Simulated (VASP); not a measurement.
# Sb (Pm-3m) in VASP: notebook

The runs below take Sb through single point, relaxation of cell and atoms, with LDA.

Program: VASP 6.6.1. These are calculated values, not measurements. Logs are shortened: lines on timing, memory, paths and dates and some standing lists are left out, and cuts for length are marked.

## (1) The cell of the first run

Symmetry: Pm-3m, No. 221, cubic system. The conventional cell has a = 3.040 Å, b = 3.040 Å, c = 3.040 Å, α = 90.00°, β = 90.00°, γ = 90.00°. Sb (site symmetry m-3m) has 6 Sb at 3.04 Å within 4.0 Å.

This isn't the form of Sb at room conditions, which is rhombohedral.

## (2) Single point, LDA

INCAR

```
SYSTEM = Sb
PREC = Accurate ; ENCUT = 500
EDIFF = 1E-6 ; ISMEAR = -1
SIGMA = 0.15 ; LREAL = .FALSE.
LASPH = .TRUE. ; NELM = 120
ALGO = Normal ; ISIF = 2
LWAVE = .FALSE. ; LCHARG = .TRUE.
GGA = CA ; LELF = .TRUE.
LVHAR = .TRUE. ; NBANDS = 8
GGA_COMPAT = .FALSE.
```

KPOINTS

```
regular mesh
0
G
  10 10 10
  0 0 0
```

POSCAR

```
Sb
1.0
    3.0398304410      0.0000000000      0.0000000000
    0.0000000000      3.0398304410      0.0000000000
    0.0000000000      0.0000000000      3.0398304410
Sb
1
Direct
    0.0000000000      0.0000000000      0.0000000000
```

Potentials or basis: VASP PAW LDA potentials, release 64 (Sb).

Command:

```bash
> cat potpaw_LDA.64/Sb/POTCAR > POTCAR
> mpirun -np 1 vasp_std > vasp.out
```

OUTCAR:

```text
SYSTEM = Sb
   PREC = Accurate
   ENCUT = 500
   EDIFF = 1E-6
   ISMEAR = -1
   LREAL = .FALSE.
   LASPH = .TRUE.
   NELM = 120
   ISIF = 2
   GGA = CA

 ion  position               nearest neighbor table
   1  0.000  0.000  0.000-

  LATTYP: Found a simple cubic cell.
 ALAT       =     3.0398304410

  Lattice vectors:

 A1 = (   3.0398304410,   0.0000000000,   0.0000000000)
 A2 = (   0.0000000000,   3.0398304410,   0.0000000000)
 A3 = (   0.0000000000,   0.0000000000,   3.0398304410)

Analysis of symmetry for initial positions (statically):
=====================================================================
 Subroutine PRICEL returns:
 Original cell was already a primitive cell.

 Routine SETGRP: Setting up the symmetry group for a
 simple cubic supercell.

 Subroutine GETGRP returns: Found 48 space group operations
 (whereof 48 operations were pure point group operations)
 out of a pool of 48 trial point group operations.

The static configuration has the point symmetry O_h .

Analysis of symmetry for dynamics (positions and initial velocities):
=====================================================================
 Subroutine PRICEL returns:
 Original cell was already a primitive cell.

 Routine SETGRP: Setting up the symmetry group for a
 simple cubic supercell.

 Subroutine GETGRP returns: Found 48 space group operations
 (whereof 48 operations were pure point group operations)
 out of a pool of 48 trial point group operations.

The dynamic configuration has the point symmetry O_h .

 Subroutine INISYM returns: Found 48 space group operations
 (whereof 48 operations are pure point group operations),
 and found     1 'primitive' translations

----------------------------------------------------------------------------------------

                                     Primitive cell

  volume of cell :      28.0898

  direct lattice vectors                    reciprocal lattice vectors
     3.039830441  0.000000000  0.000000000     0.328965717  0.000000000  0.000000000
     0.000000000  3.039830441  0.000000000     0.000000000  0.328965717  0.000000000
     0.000000000  0.000000000  3.039830441     0.000000000  0.000000000  0.328965717

  length of vectors
     3.039830441  3.039830441  3.039830441     0.328965717  0.328965717  0.328965717

  position of ions in fractional coordinates (direct lattice)
     0.000000000  0.000000000  0.000000000

  ion indices of the primitive-cell ions
   primitive index   ion index
                 1           1

----------------------------------------------------------------------------------------

 KPOINTS: regular mesh

Automatic generation of k-mesh.
 Grid dimensions read from file:
 generate k-points for:   10   10   10

 Generating k-lattice:

  Cartesian coordinates                     Fractional coordinates (reciprocal lattice)
     0.032896572  0.000000000  0.000000000     0.100000000  0.000000000  0.000000000
     0.000000000  0.032896572  0.000000000     0.000000000  0.100000000  0.000000000
     0.000000000  0.000000000  0.032896572     0.000000000  0.000000000  0.100000000

  Length of vectors
     0.032896572  0.032896572  0.032896572

  Shift w.r.t. Gamma in fractional coordinates (k-lattice)
     0.000000000  0.000000000  0.000000000

 Subroutine IBZKPT returns following result:
 ===========================================

 Found     56 irreducible k-points:

 Following reciprocal coordinates:
            Coordinates               Weight
  0.000000  0.000000  0.000000      1.000000
  0.100000  0.000000  0.000000      6.000000
  0.200000  0.000000  0.000000      6.000000
  0.300000  0.000000  0.000000      6.000000
  0.400000  0.000000  0.000000      6.000000
  0.500000  0.000000  0.000000      3.000000
[... 16 lines left out ...]
  0.200000  0.100000  0.100000     24.000000
  0.300000  0.100000  0.100000     24.000000
 [... further k-points ...]
   k-points           NKPTS =     56   k-points in BZ     NKDIM =     56   number of bands    NBANDS=      8
   number of dos      NEDOS =    301   number of ions     NIONS =      1
   total plane-waves  NPLWV =  13824
   dimension x,y,z NGX =    24 NGY =   24 NGZ =   24
   dimension x,y,z NGXF=    48 NGYF=   48 NGZF=   48
   ions per type =               1
   NGX,Y,Z   is equivalent  to a cutoff of  13.13, 13.13, 13.13 a.u.
   NGXF,Y,Z  is equivalent  to a cutoff of  26.25, 26.25, 26.25 a.u.
 SYSTEM =  Sb
   PREC   = accura    normal or accurate (medium, high low for compatibility)
   ISTART =      0    job   : 0-new  1-cont  2-samecut
   ICHARG =      2    charge: 1-file 2-atom 10-const
   ISPIN  =      1    spin polarized calculation?
   LNONCOLLINEAR =      F non collinear calculations
   LSORBIT =      F    spin-orbit coupling
   LASPH  =      T    aspherical Exc in radial PAW
   ENCUT  =  500.0 eV  36.75 Ry    6.06 a.u.   5.54  5.54  5.54*2*pi/ulx,y,z
   NELM   =    120;   NELMIN=  2; NELMDL= -5     # of ELM steps
   EDIFF  = 0.1E-05   stopping-criterion for ELM
   LREAL  =      F    real-space projection
   EDIFFG = 0.1E-04   stopping-criterion for IOM
   NSW    =      0    number of steps for IOM
   IBRION =     -1    ionic relax: 0-MD 1-quasi-New 2-CG
   NFREE  =      0    steps in history (QN), initial steepest desc. (CG)
   ISIF   =      2    stress and relaxation
   ISYM   =      2    0-nonsym 1-usesym 2-fastsym
   POTIM  = 0.5000    time-step for ionic-motion
   TEBEG  =    0.0;   TEEND  =   0.0 temperature during run
   PSTRESS=    0.0 pullay stress
   NELECT =       5.0000    total number of electrons
   NUPDOWN=      -1.0000    fix difference up-down
   EMIN   =  10.00;   EMAX   =-10.00  energy-range for DOS
   EFERMI =   0.00;   METHOD = LEGACY
   ISMEAR =    -1;   SIGMA  =   0.15  broadening in eV -4-tet -1-fermi 0-gaus
   EFERMI_NEDOS =   21; number of points for ismear=-14 and -15
   IALGO  =     38    algorithm
   IMIX   =      4    mixing-type and parameters
     AMIX     =   0.40;   BMIX     =  1.00
     AMIX_MAG =   1.60;   BMIX_MAG =  1.00
  volume/ion in A,a.u.               =      28.09       189.56
  Fermi-wavevector in a.u.,A,eV,Ry     =   0.920906  1.740261 11.538673  0.848069
  Thomas-Fermi vector in A             =   2.046264
   LORBIT       =      0    0 simple, 1 ext, 2 COOP (PROOUT), +10 PAW based schemes
   GGA     = CA    functional components
   LHFCALC =     F    Hartree Fock is set to
   AEXX    =    0.0000 exact exchange contribution
   IVDW    =     0    specifies the selected vdW correction
   LEPSILON=     F    determine dielectric tensor
   LRPA    =     F    only Hartree local field effects (RPA)
 non-spin polarized calculation
  energy-cutoff  :      500.00
  volume of cell :       28.09
 maximum number of plane-waves:       739
 NGX is ok and might be reduce to    24

 number of electron       5.0000000 magnetization

 Free energy of the ion-electron system (eV)
  ---------------------------------------------------
  ext. energy  EPLUGINS =         0.00000000
  ---------------------------------------------------
  free energy    TOTEN  =        -4.81769020 eV

  energy without entropy =       -4.78841604  energy(sigma->0) =       -4.80305312

 E-fermi :   7.6951     XC(G=0): -10.0520

 val. band max:        7.6044913423   @ k =   0.5000   0.3000   0.3000
 cond. band min:       7.7039603591   @ k =   0.2000   0.2000   0.0000
 fundamental gap:      0.0994690168
 Fermi energy:         7.6950944790

 k-point     1 :       0.0000    0.0000    0.0000
  band No.  band energies     occupation
      1      -5.0951      2.00000
      2      11.1639      0.00000
      3      11.1639      0.00000
      4      11.1639      0.00000
      5      14.7358      0.00000
      6      14.7358      0.00000
      7      16.3525      0.00000
      8      24.5785      0.00000

 k-point     2 :       0.1000    0.0000    0.0000
  band No.  band energies     occupation
      1      -4.9415      2.00000
      2       9.4756      0.00001
      3      11.3171      0.00000
      4      11.3171      0.00000
      5      14.8499      0.00000
      6      15.6071      0.00000
      7      17.4534      0.00000
      8      23.7976      0.00000

 k-point     3 :       0.2000    0.0000    0.0000
  band No.  band energies     occupation
      1      -4.4883      2.00000
      2       6.8910      1.99065
      3      11.7538      0.00000
      4      11.7538      0.00000
      5      15.1884      0.00000
      6      16.1848      0.00000
      7      20.2346      0.00000
      8      22.3365      0.00000

 k-point     4 :       0.3000    0.0000    0.0000
  band No.  band energies     occupation
      1      -3.7723      2.00000
      2       4.5037      2.00000
      3      12.3931      0.00000
      4      12.3931      0.00000
      5      15.7319      0.00000
      6      16.8555      0.00000
      7      20.8412      0.00000
      8      20.8412      0.00000

 k-point     5 :       0.4000    0.0000    0.0000
  band No.  band energies     occupation
      1      -2.9320      2.00000
      2       2.6229      2.00000
      3      13.0455      0.00000
      4      13.0455      0.00000
      5      16.3983      0.00000
      6      17.7470      0.00000
      7      19.6423      0.00000
      8      19.6423      0.00000
[... 177 lines left out ...]
 k-point    22 :       0.1000    0.1000    0.1000
  band No.  band energies     occupation
      1      -4.6341      2.00000
      2       9.6612      0.00000
      3       9.6612      0.00000
      4      10.0281      0.00000
      5      16.8586      0.00000
      6      16.8586      0.00000
      7      18.2625      0.00000
      8      22.5104      0.00000

 k-point    23 :       0.2000    0.1000    0.1000
  band No.  band energies     occupation
      1      -4.1807      2.00000
      2       7.1817      1.93680
      3      10.0864      0.00000
      4      10.3741      0.00000
      5      17.1933      0.00000
      6      17.8633      0.00000
      7      20.0304      0.00000
      8      20.6093      0.00000

 k-point    24 :       0.3000    0.1000    0.1000
  band No.  band energies     occupation
      1      -3.4641      2.00000
      2       4.7989      2.00000
      3      10.7193      0.00000
      4      11.0565      0.00000
      5      17.6857      0.00000
      6      17.7861      0.00000
      7      18.8645      0.00000
      8      19.9027      0.00000

 [... further k-points ...]

------------------------ aborting loop because EDIFF is reached ----------------------------------------

  FORCE on cell =-STRESS in cart. coord.  units (eV):
  Direction    XX          YY          ZZ          XY          YZ          ZX
  --------------------------------------------------------------------------------------
  -------------------------------------------------------------------------------------
  Total        0.0431808      0.0431808      0.0431808     -0.0000000     -0.0000000     -0.0000000
  in kB        2.4629356      2.4629356      2.4629356     -0.0000000     -0.0000000     -0.0000000
  external PRESSURE =       2.4629356 kB  Pullay stress =       0.0000000 kB

 VOLUME and BASIS-vectors are now :
 -----------------------------------------------------------------------------
  energy-cutoff  :      500.00
  volume of cell :       28.09
      direct lattice vectors                 reciprocal lattice vectors
     3.039830441  0.000000000  0.000000000     0.328965717  0.000000000  0.000000000
     0.000000000  3.039830441  0.000000000     0.000000000  0.328965717  0.000000000
     0.000000000  0.000000000  3.039830441     0.000000000  0.000000000  0.328965717

 POSITION                                       TOTAL-FORCE (eV/Angst)
 -----------------------------------------------------------------------------------
      0.00000      0.00000      0.00000         0.000000      0.000000      0.000000
 -----------------------------------------------------------------------------------
    total drift:                               -0.000000      0.000000      0.000000

  FREE ENERGIE OF THE ION-ELECTRON SYSTEM (eV)
  ---------------------------------------------------
  free  energy   TOTEN  =        -4.8176902039 eV

  energy  without entropy=       -4.7884160358  energy(sigma->0) =       -4.80305312
```

It took 3.4 s on 1 thread of Intel Xeon 8481C, shared host; peak memory 0.13 GiB.

What came out:

```yaml
Free_energy: -4.8177 eV
Pressure: 0.2 GPa
Band_gap_on_the_k_mesh: zero (an odd number of electrons rules out a gap without spin polarisation)
```

Caveat: spin-orbit coupling is left out, which moves the levels of the heavy elements; an odd number of electrons without spin polarisation forces a metal; a magnetic or distorted state may lie lower.

(Part 1 of 2 ends here.)

The gap in the log of VASP goes by the Fermi energy; the results here count the filled bands.